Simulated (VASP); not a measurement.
# Al in VASP: single point with PBEsol+D3(BJ)

Aim: the single point of Al with PBEsol+D3(BJ).

Everything below comes from runs of VASP 6.6.1. Logs are shortened: lines on timing, memory, paths and dates and some standing lists are left out, and cuts for length are marked.

## Step 1: The cell of the first run

The cell holds a slab with vacuum, 4 atoms: a = 2.907 Å, b = 2.907 Å, c = 30.010 Å, α = 90.00°, β = 90.00°, γ = 120.00°.

## Step 2: Single point, PBEsol+D3(BJ)

The input, INCAR:

```
SYSTEM = Al
PREC = Accurate
ENCUT = 400
EDIFF = 1E-6
ISMEAR = 1
SIGMA = 0.1
LREAL = .FALSE.
LASPH = .TRUE.
NELM = 120
ALGO = Normal
ISIF = 2
LWAVE = .FALSE.
LCHARG = .FALSE.
LDIPOL = .TRUE.
IDIPOL = 3
DIPOL = 0.5 0.5 0.689
GGA = PS
IVDW = 12
NBANDS = 14
GGA_COMPAT = .FALSE.
NELMDL = -8
```

The input, KPOINTS:

```
Automatic mesh
0
G
  15 15 1
  0 0 0
```

The input, POSCAR:

```
Al
1.0
    2.9070539512      0.0000000000      0.0000000000
   -1.4535269756      2.5175825719      0.0000000000
    0.0000000000      0.0000000000     30.0096183011
Al
4
Direct
    0.0000000000      0.0000000000      0.5750520110
    0.6666666667      0.3333333333      0.6510150073
    0.3333333333      0.6666666667      0.7272580326
    0.0000000000      0.0000000000      0.8039596235
```

Potentials or basis: VASP PAW PBE potentials, release 64 (Al).

Command:

```bash
cat potpaw_PBE.64/Al/POTCAR > POTCAR
mpirun -np 1 vasp_std > vasp.out
```

OUTCAR:

```text
SYSTEM = Al
   PREC = Accurate
   ENCUT = 400
   EDIFF = 1E-6
   ISMEAR = 1
   LREAL = .FALSE.
   LASPH = .TRUE.
   NELM = 120
   ISIF = 2
   GGA = PS
   IVDW = 12
   NELMDL = -8
 IVDW          = 12

 ion  position               nearest neighbor table
   1  0.000  0.000  0.575-   2 2.83   2 2.83   2 2.83
   2  0.667  0.333  0.651-   1 2.83   1 2.83   1 2.83   3 2.84   3 2.84   3 2.84
   3  0.333  0.667  0.727-   2 2.84   2 2.84   2 2.84   4 2.85   4 2.85   4 2.85
   4  0.000  0.000  0.804-   3 2.85   3 2.85   3 2.85

  LATTYP: Found a hexagonal cell.
 ALAT       =     2.9070539512
 C/A-ratio  =    10.3230345239

  Lattice vectors:

 A1 = (   2.9070539512,   0.0000000000,   0.0000000000)
 A2 = (  -1.4535269756,   2.5175825719,   0.0000000000)
 A3 = (   0.0000000000,   0.0000000000,  30.0096183011)

Analysis of symmetry for initial positions (statically):
=====================================================================
 Subroutine PRICEL returns:
 Original cell was already a primitive cell.

 Routine SETGRP: Setting up the symmetry group for a
 hexagonal supercell.

 Subroutine GETGRP returns: Found  6 space group operations
 (whereof  6 operations were pure point group operations)
 out of a pool of 24 trial point group operations.

The static configuration has the point symmetry C_3v.

Analysis of symmetry for dynamics (positions and initial velocities):
=====================================================================
 Subroutine PRICEL returns:
 Original cell was already a primitive cell.

 Routine SETGRP: Setting up the symmetry group for a
 hexagonal supercell.

 Subroutine GETGRP returns: Found  6 space group operations
 (whereof  6 operations were pure point group operations)
 out of a pool of 24 trial point group operations.

The dynamic configuration has the point symmetry C_3v.

 Subroutine INISYM returns: Found  6 space group operations
 (whereof  6 operations are pure point group operations),
 and found     1 'primitive' translations

----------------------------------------------------------------------------------------

                                     Primitive cell

  volume of cell :     219.6328

  direct lattice vectors                    reciprocal lattice vectors
     2.907053951  0.000000000  0.000000000     0.343990864  0.198603218  0.000000000
    -1.453526976  2.517582572  0.000000000     0.000000000  0.397206436  0.000000000
     0.000000000  0.000000000 30.009618301     0.000000000  0.000000000  0.033322650

  length of vectors
     2.907053951  2.907053951 30.009618301     0.397206436  0.397206436  0.033322650

  position of ions in fractional coordinates (direct lattice)
     0.000000000  0.000000000  0.575052011
     0.666666667  0.333333333  0.651015007
     0.333333333  0.666666667  0.727258033
     0.000000000  0.000000000  0.803959623

  ion indices of the primitive-cell ions
   primitive index   ion index
                 1           1
                 2           2
                 3           3
                 4           4

----------------------------------------------------------------------------------------

 KPOINTS: Automatic mesh

Automatic generation of k-mesh.
 Grid dimensions read from file:
 generate k-points for:   15   15    1

 Generating k-lattice:

  Cartesian coordinates                     Fractional coordinates (reciprocal lattice)
     0.022932724  0.013240215  0.000000000     0.066666667  0.000000000  0.000000000
     0.000000000  0.026480429  0.000000000     0.000000000  0.066666667  0.000000000
     0.000000000  0.000000000  0.033322650     0.000000000  0.000000000  1.000000000

  Length of vectors
     0.026480429  0.026480429  0.033322650

  Shift w.r.t. Gamma in fractional coordinates (k-lattice)
     0.000000000  0.000000000  0.000000000

 Subroutine IBZKPT returns following result:
 ===========================================

 Found     27 irreducible k-points:

 Following reciprocal coordinates:
            Coordinates               Weight
  0.000000  0.000000  0.000000      1.000000
  0.066667  0.000000  0.000000      6.000000
  0.133333  0.000000  0.000000      6.000000
  0.200000  0.000000  0.000000      6.000000
  0.266667  0.000000  0.000000      6.000000
  0.333333 -0.000000  0.000000      6.000000
[... 16 lines left out ...]
  0.333333  0.200000  0.000000     12.000000
  0.400000  0.200000  0.000000      6.000000
 [... further k-points ...]
   k-points           NKPTS =     27   k-points in BZ     NKDIM =     27   number of bands    NBANDS=     14
   number of dos      NEDOS =    301   number of ions     NIONS =      4
   total plane-waves  NPLWV =  78400
   dimension x,y,z NGX =    20 NGY =   20 NGZ =  196
   dimension x,y,z NGXF=    40 NGYF=   40 NGZF=  392
   ions per type =               4
   NGX,Y,Z   is equivalent  to a cutoff of  11.44, 11.44, 10.86 a.u.
   NGXF,Y,Z  is equivalent  to a cutoff of  22.87, 22.87, 21.72 a.u.
 SYSTEM =  Al
   PREC   = accura    normal or accurate (medium, high low for compatibility)
   ISTART =      0    job   : 0-new  1-cont  2-samecut
   ICHARG =      2    charge: 1-file 2-atom 10-const
   ISPIN  =      1    spin polarized calculation?
   LNONCOLLINEAR =      F non collinear calculations
   LSORBIT =      F    spin-orbit coupling
   LASPH  =      T    aspherical Exc in radial PAW
   ENCUT  =  400.0 eV  29.40 Ry    5.42 a.u.   4.74  4.74 48.94*2*pi/ulx,y,z
   NELM   =    120;   NELMIN=  2; NELMDL= -8     # of ELM steps
   EDIFF  = 0.1E-05   stopping-criterion for ELM
   LREAL  =      F    real-space projection
   EDIFFG = 0.1E-04   stopping-criterion for IOM
   NSW    =      0    number of steps for IOM
   IBRION =     -1    ionic relax: 0-MD 1-quasi-New 2-CG
   NFREE  =      0    steps in history (QN), initial steepest desc. (CG)
   ISIF   =      2    stress and relaxation
   ISYM   =      2    0-nonsym 1-usesym 2-fastsym
   POTIM  = 0.5000    time-step for ionic-motion
   TEBEG  =    0.0;   TEEND  =   0.0 temperature during run
   PSTRESS=    0.0 pullay stress
   NELECT =      12.0000    total number of electrons
   NUPDOWN=      -1.0000    fix difference up-down
   EMIN   =  10.00;   EMAX   =-10.00  energy-range for DOS
   EFERMI =   0.00;   METHOD = LEGACY
   ISMEAR =     1;   SIGMA  =   0.10  broadening in eV -4-tet -1-fermi 0-gaus
   EFERMI_NEDOS =   21; number of points for ismear=-14 and -15
   IALGO  =     38    algorithm
   IMIX   =      4    mixing-type and parameters
     AMIX     =   0.40;   BMIX     =  1.00
     AMIX_MAG =   1.60;   BMIX_MAG =  1.00
  volume/ion in A,a.u.               =      54.91       370.54
  Fermi-wavevector in a.u.,A,eV,Ry     =   0.621207  1.173910  5.250458  0.385898
  Thomas-Fermi vector in A             =   1.680629
   LORBIT       =      0    0 simple, 1 ext, 2 COOP (PROOUT), +10 PAW based schemes
   GGA     = PS    functional components
   LHFCALC =     F    Hartree Fock is set to
   AEXX    =    0.0000 exact exchange contribution
   IVDW    =    12    specifies the selected vdW correction
   LEPSILON=     F    determine dielectric tensor
   LRPA    =     F    only Hartree local field effects (RPA)
 non-spin polarized calculation
 Methfessel and Paxton  Order N= 1 SIGMA  =   0.10
  energy-cutoff  :      400.00
  volume of cell :      219.63
 maximum number of plane-waves:      4033
 NGX is ok and might be reduce to    20

 dipolmoment           0.000000      0.000000      0.000074 electrons x Angstroem

 number of electron      12.0000000 magnetization

 dipolmoment           0.000000      0.000000     -0.000369 electrons x Angstroem

 Free energy of the ion-electron system (eV)
  ---------------------------------------------------
  ext. energy  EPLUGINS =         0.00000000
  ---------------------------------------------------
  free energy    TOTEN  =       -15.40986191 eV

  energy without entropy =      -15.40717023  energy(sigma->0) =      -15.40896468

 E-fermi :  -0.3847     XC(G=0):  -3.7403

 val. band max:       -0.4076066851   @ k =   0.3333   0.2000   0.0000
 cond. band min:      -0.3476961859   @ k =   0.2667   0.2000   0.0000
 fundamental gap:      0.0599104993
 Fermi energy:        -0.3847418422

 k-point     1 :       0.0000    0.0000    0.0000
  band No.  band energies     occupation
      1     -11.0609      2.00000
      2      -9.9771      2.00000
      3      -8.2698      2.00000
      4      -5.9535      2.00000
      5      -3.5502      2.00000
      6      -0.5854      2.01565
      7       1.9579      0.00000
      8       3.2976      0.00000
      9       3.6262      0.00000
     10       4.2034      0.00000
     11       4.3002      0.00000
     12       5.5474      0.00000
     13       5.5831      0.00000
     14       7.3174      0.00000

 k-point     2 :       0.0667    0.0000    0.0000
  band No.  band energies     occupation
      1     -10.9574      2.00000
      2      -9.8741      2.00000
      3      -8.1677      2.00000
      4      -5.8515      2.00000
      5      -3.4531      2.00000
      6      -0.4887      2.05748
      7       2.0543      0.00000
      8       3.3995      0.00000
      9       3.7306      0.00000
     10       4.3048      0.00000
     11       4.4028      0.00000
     12       5.6467      0.00000
     13       5.6794      0.00000
     14       7.3898      0.00000
[... 343 lines left out ...]
      1      -6.0750      2.00000
      2      -5.0261      2.00000
      3      -3.4022      2.00000
      4      -3.1237      2.00000
      5      -2.0958      2.00000
      6      -1.0448      2.00000
      7      -0.4076      1.37601
      8      -0.1567     -0.00583
      9       0.8951     -0.00000
     10       1.3212     -0.00000
     11       2.0219      0.00000
     12       2.6832      0.00000
     13       4.0844      0.00000
     14       4.3588      0.00000

 k-point    24 :       0.4000    0.2000    0.0000
  band No.  band energies     occupation
      1      -4.7048      2.00000
      2      -4.6638      2.00000
      3      -3.6736      2.00000
      4      -3.6554      2.00000
      5      -2.2228      2.00000
      6      -1.6738      2.00000
      7      -0.4243      1.61544
      8       0.0195     -0.00000
      9       0.6611     -0.00000
     10       1.1030     -0.00000
     11       2.3553      0.00000
     12       2.6205      0.00000
     13       2.8477      0.00000
     14       4.6570      0.00000

 [... further k-points ...]

------------------------ aborting loop because EDIFF is reached ----------------------------------------

 vacuum level on the upper side and lower side of the slab       (xc-potential included)        -0.110        -0.101

 Edisp (eV)   -0.88561

 E8    (eV) :    -0.6112

  FORCE on cell =-STRESS in cart. coord.  units (eV):
  Direction    XX          YY          ZZ          XY          YZ          ZX
  --------------------------------------------------------------------------------------
  -------------------------------------------------------------------------------------
  Total      -3.37230    -3.37230    -0.95787     0.00000     0.00000     0.00000
  in kB     -24.60025   -24.60025    -6.98745     0.00000     0.00000     0.00000
  external pressure =      -18.73 kB  Pullay stress =        0.00 kB

 VOLUME and BASIS-vectors are now :
 -----------------------------------------------------------------------------
  energy-cutoff  :      400.00
  volume of cell :      219.63
      direct lattice vectors                 reciprocal lattice vectors
     2.907053951  0.000000000  0.000000000     0.343990864  0.198603218  0.000000000
    -1.453526976  2.517582572  0.000000000     0.000000000  0.397206436  0.000000000
     0.000000000  0.000000000 30.009618301     0.000000000  0.000000000  0.033322650

 POSITION                                       TOTAL-FORCE (eV/Angst)
 -----------------------------------------------------------------------------------
      0.00000      0.00000     17.25709        -0.000000      0.000000      0.060978
      1.45353      0.83919     19.53671        -0.000000      0.000000      0.165398
     -0.00000      1.67839     21.82474        -0.000000      0.000000     -0.100881
      0.00000      0.00000     24.12652         0.000000      0.000000     -0.125495
 -----------------------------------------------------------------------------------
    total drift:                                0.000000      0.000000      0.000013

  FREE ENERGIE OF THE ION-ELECTRON SYSTEM (eV)
  ---------------------------------------------------
  free  energy   TOTEN  =       -16.2954743175 eV

  energy  without entropy=      -16.2927826336  energy(sigma->0) =      -16.29457709

 vacuum level on the upper side and lower side of the slab         3.543         3.552
```

It took 2.2 min on 1 thread of Intel Xeon 8481C, shared host; peak memory 0.28 GiB.

Results:

| Item | Value |
| --- | --- |
| Free energy | -16.2955 eV |
| Largest force | 0.165 eV/Å |
| Band gap on the k mesh | zero (bands 6 and 7 overlap by 1.90 eV) |
| Dispersion energy per atom | -0.221 eV |

Forces in eV/Å, atoms in the order of the input:
```
Al   0.000  0.000  0.061
Al   0.000  0.000  0.165
Al   0.000  0.000 -0.101
Al   0.000  0.000 -0.125
```

Caveat: the PAW data sets were made with another functional, which shifts forces and pressure a little.

The gap in the log of VASP goes by the Fermi energy; the results here count the filled bands.